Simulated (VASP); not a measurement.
Al36N35O (a cell with a defect): single point with PBE

The system is Al36N35O (a cell with a defect).

```
Al N O
1.0
     9.38927    0.00000    0.00000
    -4.69464    8.13135    0.00000
     0.00000    0.00000   10.03481
Al N O
36 35 1
Direct
  0.22620 0.11274 0.25371
  0.11267 0.22245 0.49971
  0.22415 0.11189 0.74936
  0.11373 0.22323 0.00148
  0.22629 0.44594 0.25353
  0.11178 0.55676 0.50183
  0.22421 0.44468 0.74940
  0.11438 0.55619 0.00335
  0.22354 0.77801 0.25182
  0.11165 0.88792 0.50160
  0.22543 0.77905 0.75091
  0.11436 0.89088 0.00338
  0.55672 0.11161 0.24865
  0.45319 0.23471 0.49995
  0.55855 0.11189 0.74875
  0.44586 0.22099 0.99209
  0.54565 0.43910 0.22680
  0.45144 0.55105 0.49971
  0.56554 0.44882 0.73737
  0.44591 0.55772 0.99203
  0.55670 0.77773 0.24858
  0.44633 0.88969 0.49881
  0.55844 0.77903 0.74865
  0.44709 0.88989 0.00011
  0.89112 0.11184 0.25258
  0.77890 0.22576 0.50057
  0.89114 0.11178 0.75032
  0.78014 0.22212 0.00211
  0.88851 0.44561 0.25270
  0.77303 0.55231 0.51796
  0.89702 0.44558 0.75640
  0.77988 0.55628 0.99635
  0.88830 0.77530 0.25268
  0.77878 0.88575 0.50054
  0.89697 0.78386 0.75627
  0.78015 0.89067 0.00203
  0.22107 0.10693 0.44427
  0.11393 0.22301 0.19237
  0.22195 0.11102 0.93965
  0.11278 0.22237 0.69082
  0.22063 0.44680 0.44415
  0.11209 0.55562 0.19318
  0.22195 0.44414 0.93955
  0.11562 0.55714 0.69235
  0.22410 0.77868 0.44188
  0.11198 0.88840 0.19316
  0.22447 0.77886 0.94210
  0.11538 0.89044 0.69217
  0.55651 0.11374 0.43914
  0.44346 0.21455 0.18018
  0.55933 0.11098 0.93865
  0.44490 0.22001 0.69314
  0.44363 0.56122 0.17998
  0.55743 0.44539 0.93726
  0.44506 0.55663 0.69259
  0.55627 0.77566 0.43924
  0.44609 0.88911 0.19066
  0.55941 0.78165 0.93847
  0.44790 0.88997 0.68926
  0.88812 0.11058 0.44258
  0.77992 0.22231 0.19226
  0.89135 0.11225 0.94159
  0.78163 0.22425 0.69167
  0.89041 0.44775 0.44251
  0.77464 0.55325 0.18973
  0.89273 0.44373 0.94581
  0.79750 0.56478 0.70929
  0.89006 0.77563 0.44239
  0.77993 0.88968 0.19216
  0.89277 0.78219 0.94575
  0.78157 0.88928 0.69166
  0.46824 0.40097 0.39094
```

```json
{
 "Program": "VASP 6.6.1",
 "Task": "single point",
 "Functional": "PBE",
 "Potentials or basis": "VASP PAW PBE potentials, release 64 (Al, N, O)",
 "Cutoff": "520 eV",
 "k mesh": "1 × 1 × 1, shifted",
 "Occupations": "gaussian, width 0.01 eV",
 "Spin": "no spin polarisation",
 "Dipole correction": "no",
 "Charge": "-1",
 "Further INCAR settings": "LREAL = Auto; ALGO = Normal; EDIFF = 1e-06; NBANDS = 186; NELECT = 290.0"
}
```

| Item | Value |
| --- | --- |
| Largest force | 0.059 eV/Å |

Forces in eV/Å, atoms in the order of the input:
```
Al   0.020 -0.008  0.002
Al  -0.027  0.020 -0.002
Al   0.025 -0.017  0.007
Al  -0.021  0.006  0.005
Al   0.019 -0.013  0.012
Al  -0.004 -0.004 -0.007
Al   0.024 -0.017 -0.010
Al  -0.033  0.016  0.000
Al   0.023 -0.008  0.003
Al  -0.004  0.006  0.018
Al   0.015 -0.014  0.002
Al  -0.027  0.018  0.002
Al   0.018 -0.010  0.004
Al  -0.042 -0.027  0.018
Al   0.019 -0.018  0.012
Al  -0.025  0.002  0.006
Al   0.008 -0.014 -0.020
Al  -0.006  0.011 -0.007
Al   0.027 -0.014  0.021
Al  -0.030  0.017  0.008
Al   0.029 -0.022  0.010
Al  -0.005  0.007 -0.012
Al   0.026 -0.013 -0.007
Al  -0.031  0.016  0.001
Al   0.026 -0.012  0.002
Al  -0.010  0.015 -0.006
Al   0.026 -0.015  0.002
Al  -0.029  0.018  0.004
Al   0.020 -0.021 -0.005
Al  -0.009  0.028  0.018
Al   0.033 -0.003 -0.005
Al  -0.014  0.020 -0.013
Al   0.027 -0.014 -0.011
Al  -0.020  0.018 -0.001
Al   0.029 -0.021  0.004
Al  -0.019  0.019  0.003
N    0.028  0.008 -0.011
N   -0.030  0.015 -0.001
N    0.033 -0.022 -0.006
N   -0.038  0.023  0.007
N    0.005 -0.005 -0.005
N   -0.033  0.025 -0.009
N    0.047 -0.021  0.001
N   -0.040  0.011 -0.005
N    0.039 -0.021 -0.005
N   -0.034  0.019  0.005
N    0.038 -0.024 -0.001
N   -0.030  0.027  0.005
N    0.011 -0.033 -0.005
N   -0.026  0.024 -0.016
N    0.046 -0.019 -0.003
N   -0.026  0.032 -0.027
N   -0.037  0.019 -0.007
N    0.043 -0.027 -0.018
N   -0.038  0.035  0.006
N    0.001 -0.016 -0.016
N   -0.036  0.021  0.011
N    0.032 -0.034  0.001
N   -0.032  0.021  0.001
N    0.042 -0.017 -0.002
N   -0.034  0.022 -0.005
N    0.033 -0.022 -0.005
N   -0.041  0.029  0.006
N    0.044 -0.039  0.002
N   -0.036  0.029  0.008
N    0.043 -0.027  0.010
N   -0.047  0.021 -0.013
N    0.020 -0.041  0.029
N   -0.043  0.020  0.003
N    0.036 -0.026  0.002
N   -0.039  0.020  0.002
O    0.040  0.018  0.001
```

Levels at points of the mesh, in eV from the Fermi level:
```csv
k point,band 142,band 143,band 144,band 145,band 146,band 147,band 148,band 149
"(0.25, 0.25, 0.25)",-3.38,-3.32,-3.25,-0.13,1.77,2.18,2.21,2.27
```

Wall time 59 min on 1 thread of Intel Xeon 8259CL (shared host), peak memory 1.1 GiB.

Caveat: the cell carries a net charge on a neutralising background, which shifts energy and pressure; the cell is charged against a uniform background, so pressure and absolute levels hang on convention.
